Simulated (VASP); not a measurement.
# MoS2 (R3m) in VASP: notebook

MoS2 is run at these levels: PBE+D3(BJ); tasks: single point.

Everything below comes from runs of VASP 6.6.1. Logs are shortened: lines on timing, memory, paths and dates and some standing lists are left out, and cuts for length are marked.

## Step 1: The cell of the first run

Symmetry: R3m, No. 160, trigonal system. The conventional cell has a = 3.118 Å, b = 3.118 Å, c = 21.345 Å, α = 90.00°, β = 90.00°, γ = 120.00°. Mo (site symmetry 3m) has 6 S at 2.58 to 2.59 Å and 6 Mo at 3.12 Å within 3.4 Å. Within 3.4 Å of S (site symmetry 3m) lie 3 Mo at 2.58 Å and 6 S at 3.12 Å. S (site symmetry 3m) has 3 Mo at 2.59 Å and 6 S at 3.12 Å within 3.4 Å.

## Step 2: Single point, PBE+D3(BJ) (19.97 Å³/atom)

INCAR reads:

```
SYSTEM = MoS2
PREC = Accurate
ENCUT = 520
EDIFF = 1E-7
ISMEAR = 0
SIGMA = 0.05
LREAL = .False.
LASPH = .True.
NELM = 100
ALGO = Normal
ISIF = 2
LWAVE = .False.
LCHARG = .False.
GGA = PE
IVDW = 12
NBANDS = 20
```

KPOINTS reads:

```
Automatic mesh
0
Gamma
  12 12 12
  0 0 0
```

POSCAR reads:

```
MoS2
1.0
    1.5590339152      0.9001086506      7.1150150464
   -1.5590339152      0.9001086506      7.1150150464
    0.0000000000     -1.8002173012      7.1150150464
Mo S
1 2
Direct
    0.0000172156      0.0000172156      0.0000172156
    0.7535368444      0.7535368444      0.7535368444
    0.5797459400      0.5797459400      0.5797459400
```

Potentials or basis: VASP PAW PBE potentials, release 64 (Mo_sv, S).

Command:

```console
> cat potpaw_PBE.64/Mo_sv/POTCAR potpaw_PBE.64/S/POTCAR > POTCAR
> mpirun -np 1 vasp_std > vasp.out
```

OUTCAR:

```text
SYSTEM = MoS2
   PREC = Accurate
   ENCUT = 520
   EDIFF = 1E-7
   ISMEAR = 0
   LREAL = .False.
   LASPH = .True.
   NELM = 100
   ISIF = 2
   GGA = PE
   IVDW = 12
 IVDW          = 12

 ion  position               nearest neighbor table
   1  0.000  0.000  0.000-   2 2.58   2 2.58   2 2.58   3 2.59   3 2.59   3 2.59
   2  0.754  0.754  0.754-   1 2.58   1 2.58   1 2.58
   3  0.580  0.580  0.580-   1 2.59   1 2.59   1 2.59

  LATTYP: Found a trigonal (rhomboedric) cell.
 ALAT       =     7.3392248529
 COS(alpha) =     0.9097513458

  Lattice vectors:

 A1 = (   1.5590339152,   0.9001086506,   7.1150150464)
 A2 = (  -1.5590339152,   0.9001086506,   7.1150150464)
 A3 = (   0.0000000000,  -1.8002173012,   7.1150150464)

Analysis of symmetry for initial positions (statically):
=====================================================================
 Subroutine PRICEL returns:
 Original cell was already a primitive cell.

 Routine SETGRP: Setting up the symmetry group for a
 trigonal (rhombohedral) supercell.

 Subroutine GETGRP returns: Found  6 space group operations
 (whereof  6 operations were pure point group operations)
 out of a pool of 12 trial point group operations.

The static configuration has the point symmetry C_3v.

Analysis of symmetry for dynamics (positions and initial velocities):
=====================================================================
 Subroutine PRICEL returns:
 Original cell was already a primitive cell.

 Routine SETGRP: Setting up the symmetry group for a
 trigonal (rhombohedral) supercell.

 Subroutine GETGRP returns: Found  6 space group operations
 (whereof  6 operations were pure point group operations)
 out of a pool of 12 trial point group operations.

The dynamic configuration has the point symmetry C_3v.

 Subroutine INISYM returns: Found  6 space group operations
 (whereof  6 operations are pure point group operations),
 and found     1 'primitive' translations

----------------------------------------------------------------------------------------

                                     Primitive cell

  volume of cell :      59.9070

  direct lattice vectors                    reciprocal lattice vectors
     1.559033915  0.900108651  7.115015046     0.320711432  0.185162832  0.046849280
    -1.559033915  0.900108651  7.115015046    -0.320711432  0.185162832  0.046849280
     0.000000000 -1.800217301  7.115015046     0.000000000 -0.370325664  0.046849280

  length of vectors
     7.339224853  7.339224853  7.339224853     0.373277313  0.373277313  0.373277313

  position of ions in fractional coordinates (direct lattice)
     0.000017216  0.000017216  0.000017216
     0.753536844  0.753536844  0.753536844
     0.579745940  0.579745940  0.579745940

  ion indices of the primitive-cell ions
   primitive index   ion index
                 1           1
                 2           2
                 3           3

----------------------------------------------------------------------------------------

 KPOINTS: Automatic mesh

Automatic generation of k-mesh.
 Grid dimensions read from file:
 generate k-points for:   12   12   12

 Generating k-lattice:

  Cartesian coordinates                     Fractional coordinates (reciprocal lattice)
     0.026725953  0.015430236  0.003904107     0.083333333  0.000000000 -0.000000000
    -0.026725953  0.015430236  0.003904107     0.000000000  0.083333333 -0.000000000
     0.000000000 -0.030860472  0.003904107    -0.000000000 -0.000000000  0.083333333

  Length of vectors
     0.031106443  0.031106443  0.031106443

  Shift w.r.t. Gamma in fractional coordinates (k-lattice)
     0.000000000  0.000000000  0.000000000

 Subroutine IBZKPT returns following result:
 ===========================================

 Found    189 irreducible k-points:

 Following reciprocal coordinates:
            Coordinates               Weight
  0.000000  0.000000  0.000000      1.000000
  0.083333 -0.000000  0.000000      6.000000
  0.166667 -0.000000  0.000000      6.000000
  0.250000  0.000000 -0.000000      6.000000
  0.333333 -0.000000  0.000000      6.000000
  0.416667  0.000000  0.000000      6.000000
[... 16 lines left out ...]
  0.500000  0.166667 -0.000000     12.000000
 -0.416667  0.166667 -0.000000     12.000000
 [... further k-points ...]
   k-points           NKPTS =    189   k-points in BZ     NKDIM =    189   number of bands    NBANDS=     20
   number of dos      NEDOS =    301   number of ions     NIONS =      3
   total plane-waves  NPLWV = 175616
   dimension x,y,z NGX =    56 NGY =   56 NGZ =   56
   dimension x,y,z NGXF=   112 NGYF=  112 NGZF=  112
   ions per type =               1   2
   NGX,Y,Z   is equivalent  to a cutoff of  12.68, 12.68, 12.68 a.u.
   NGXF,Y,Z  is equivalent  to a cutoff of  25.37, 25.37, 25.37 a.u.
 SYSTEM =  MoS2
   PREC   = accura    normal or accurate (medium, high low for compatibility)
   ISTART =      0    job   : 0-new  1-cont  2-samecut
   ICHARG =      2    charge: 1-file 2-atom 10-const
   ISPIN  =      1    spin polarized calculation?
   LNONCOLLINEAR =      F non collinear calculations
   LSORBIT =      F    spin-orbit coupling
   LASPH  =      T    aspherical Exc in radial PAW
   ENCUT  =  520.0 eV  38.22 Ry    6.18 a.u.  13.65 13.65 13.65*2*pi/ulx,y,z
   NELM   =    100;   NELMIN=  2; NELMDL= -5     # of ELM steps
   EDIFF  = 0.1E-06   stopping-criterion for ELM
   LREAL  =      F    real-space projection
   EDIFFG = 0.1E-05   stopping-criterion for IOM
   NSW    =      0    number of steps for IOM
   IBRION =     -1    ionic relax: 0-MD 1-quasi-New 2-CG
   NFREE  =      0    steps in history (QN), initial steepest desc. (CG)
   ISIF   =      2    stress and relaxation
   ISYM   =      2    0-nonsym 1-usesym 2-fastsym
   POTIM  = 0.5000    time-step for ionic-motion
   TEBEG  =    0.0;   TEEND  =   0.0 temperature during run
   PSTRESS=    0.0 pullay stress
   NELECT =      26.0000    total number of electrons
   NUPDOWN=      -1.0000    fix difference up-down
   EMIN   =  10.00;   EMAX   =-10.00  energy-range for DOS
   EFERMI =   0.00;   METHOD = LEGACY
   ISMEAR =     0;   SIGMA  =   0.05  broadening in eV -4-tet -1-fermi 0-gaus
   EFERMI_NEDOS =   21; number of points for ismear=-14 and -15
   IALGO  =     38    algorithm
   IMIX   =      4    mixing-type and parameters
     AMIX     =   0.40;   BMIX     =  1.00
     AMIX_MAG =   1.60;   BMIX_MAG =  1.00
  volume/ion in A,a.u.               =      19.97       134.76
  Fermi-wavevector in a.u.,A,eV,Ry     =   1.239482  2.342281 20.902830  1.536315
  Thomas-Fermi vector in A             =   2.373963
   LORBIT       =      0    0 simple, 1 ext, 2 COOP (PROOUT), +10 PAW based schemes
   GGA     = PE    functional components
   LHFCALC =     F    Hartree Fock is set to
   AEXX    =    0.0000 exact exchange contribution
   IVDW    =    12    specifies the selected vdW correction
   LEPSILON=     F    determine dielectric tensor
   LRPA    =     F    only Hartree local field effects (RPA)
 non-spin polarized calculation
 Gauss-broadening in eV      SIGMA  =   0.05
  energy-cutoff  :      520.00
  volume of cell :       59.91
 maximum number of plane-waves:      1631
   NGX = 27   NGY = 27   NGZ = 27

 number of electron      26.0000000 magnetization

 Free energy of the ion-electron system (eV)
  ---------------------------------------------------
  ext. energy  EPLUGINS =         0.00000000
  ---------------------------------------------------
  free energy    TOTEN  =       -20.73344838 eV

  energy without entropy =      -20.73344838  energy(sigma->0) =      -20.73344838

 E-fermi :   5.9240     XC(G=0): -10.3011

 val. band max:        5.5959803669   @ k =  -0.1667   0.5000   0.1667
 cond. band min:       6.2851923552   @ k =  -0.1667   0.1667   0.0000
 fundamental gap:      0.6892119883
 Fermi energy:         5.9240154791

 k-point     1 :       0.0000    0.0000    0.0000
  band No.  band energies     occupation
      1     -55.4391      2.00000
      2     -29.5513      2.00000
      3     -29.2362      2.00000
      4     -29.2362      2.00000
      5      -8.1284      2.00000
      6      -7.3088      2.00000
[... 12 lines left out ...]
     19      14.1246      0.00000
     20      14.7625      0.00000

 k-point     2 :       0.0833   -0.0000    0.0000
  band No.  band energies     occupation
      1     -55.4361      2.00000
      2     -29.5467      2.00000
      3     -29.2634      2.00000
      4     -29.2425      2.00000
      5      -8.0237      2.00000
      6      -7.2417      2.00000
[... 12 lines left out ...]
     19      14.3920      0.00000
     20      15.2316      0.00000

 k-point     3 :       0.1667   -0.0000    0.0000
  band No.  band energies     occupation
      1     -55.4280      2.00000
      2     -29.5339      2.00000
      3     -29.3372      2.00000
      4     -29.2599      2.00000
      5      -7.7217      2.00000
      6      -7.0482      2.00000
[... 12 lines left out ...]
     19      14.9944      0.00000
     20      15.4550      0.00000

 k-point     4 :       0.2500    0.0000   -0.0000
  band No.  band energies     occupation
      1     -55.4170      2.00000
      2     -29.5165      2.00000
      3     -29.4367      2.00000
      4     -29.2834      2.00000
      5      -7.2612      2.00000
      6      -6.7556      2.00000
[... 12 lines left out ...]
     19      14.4869      0.00000
     20      14.6604      0.00000

 k-point     5 :       0.3333   -0.0000    0.0000
  band No.  band energies     occupation
      1     -55.4059      2.00000
      2     -29.5349      2.00000
      3     -29.4990      2.00000
      4     -29.3069      2.00000
      5      -6.7205      2.00000
      6      -6.4193      2.00000
[... 12 lines left out ...]
     19      13.5995      0.00000
     20      13.7306      0.00000
[... 353 lines left out ...]
      6      -6.6136      2.00000
[... 12 lines left out ...]
     19      14.4869      0.00000
     20      15.4536      0.00000

 k-point    22 :       0.4167    0.1667    0.0000
  band No.  band energies     occupation
      1     -55.4018      2.00000
      2     -29.5343      2.00000
      3     -29.4926      2.00000
      4     -29.3529      2.00000
      5      -6.4976      2.00000
      6      -6.2969      2.00000
[... 12 lines left out ...]
     19      14.0130      0.00000
     20      15.1799      0.00000

 k-point    23 :       0.5000    0.1667   -0.0000
  band No.  band energies     occupation
      1     -55.3948      2.00000
      2     -29.5819      2.00000
      3     -29.4814      2.00000
      4     -29.3822      2.00000
      5      -6.0874      2.00000
      6      -6.0152      2.00000
[... 12 lines left out ...]
     19      13.7723      0.00000
     20      14.8673      0.00000

 k-point    24 :      -0.4167    0.1667   -0.0000
  band No.  band energies     occupation
      1     -55.3922      2.00000
      2     -29.5990      2.00000
      3     -29.4774      2.00000
      4     -29.3931      2.00000
      5      -5.9333      2.00000
      6      -5.8880      2.00000
[... 12 lines left out ...]
     19      13.7562      0.00000
     20      14.7983      0.00000

 [... further k-points ...]

------------------------ aborting loop because EDIFF is reached ----------------------------------------

 Edisp (eV)   -1.13696

 E8    (eV) :    -0.4601

  FORCE on cell =-STRESS in cart. coord.  units (eV):
  Direction    XX          YY          ZZ          XY          YZ          ZX
  --------------------------------------------------------------------------------------
  -------------------------------------------------------------------------------------
  Total      -2.71065    -2.71065   -13.86957     0.00000     0.00000     0.00000
  in kB     -72.49463   -72.49463  -370.93334     0.00000     0.00000     0.00000
  external pressure =     -171.97 kB  Pullay stress =        0.00 kB

 VOLUME and BASIS-vectors are now :
 -----------------------------------------------------------------------------
  energy-cutoff  :      520.00
  volume of cell :       59.91
      direct lattice vectors                 reciprocal lattice vectors
     1.559033915  0.900108651  7.115015046     0.320711432  0.185162832  0.046849280
    -1.559033915  0.900108651  7.115015046    -0.320711432  0.185162832  0.046849280
     0.000000000 -1.800217301  7.115015046     0.000000000 -0.370325664  0.046849280

 POSITION                                       TOTAL-FORCE (eV/Angst)
 -----------------------------------------------------------------------------------
      0.00000      0.00000      0.00037         0.000000     -0.000000     -0.004801
      0.00000      0.00000     16.08428         0.000000     -0.000000     -3.514592
      0.00000      0.00000     12.37470         0.000000      0.000000      3.519393
 -----------------------------------------------------------------------------------
    total drift:                                0.000000      0.000000     -0.000021

  FREE ENERGIE OF THE ION-ELECTRON SYSTEM (eV)
  ---------------------------------------------------
  free  energy   TOTEN  =       -21.8704117692 eV

  energy  without entropy=      -21.8704117692  energy(sigma->0) =      -21.87041177
```

Wall time 6.4 min (1 thread of Intel Xeon 6975P-C (Granite Rapids), shared host); peak memory 0.52 GiB.

Results:

```yaml
Free_energy: -21.8704 eV
Pressure: -17.2 GPa
Largest_force: 3.519 eV/Å
Band_gap_on_the_k_mesh: 0.69 eV (least direct gap 1.20 eV)
Dispersion_energy_per_atom: -0.379 eV
```

Forces on the atoms (eV/Å):
```
Mo   0.000  0.000 -0.005
S    0.000  0.000 -3.515
S    0.000  0.000  3.519
```

Levels at points of the mesh, in eV from the valence-band top:
```csv
k point,band 9,band 10,band 11,band 12,band 13,band 14,band 15,band 16,band 17,band 18
"(0.00, 0.00, 0.00)",-1.40,-1.32,-1.32,-0.32,-0.32,2.45,2.45,2.64,2.64,5.65
"(0.50, 0.00, 0.00)",-3.70,-2.36,-2.02,-0.96,-0.16,2.24,2.55,3.16,3.23,5.58
"(0.50, 0.50, 0.00)",-3.54,-2.65,-1.98,-0.79,-0.27,2.38,2.55,2.93,3.32,6.02
"(0.50, 0.50, 0.50)",-1.33,-1.33,-0.70,-0.31,-0.31,2.40,2.40,2.69,2.69,6.61
```

Caveat: the stress differs along the axes, from -37 to -7 GPa; forces of over 1 eV/Å act on the atoms, so gaps and moduli don't describe the material at rest. As with any semilocal functional, this PBE gap is likely too small.

(Part 1 of 2 ends here.)
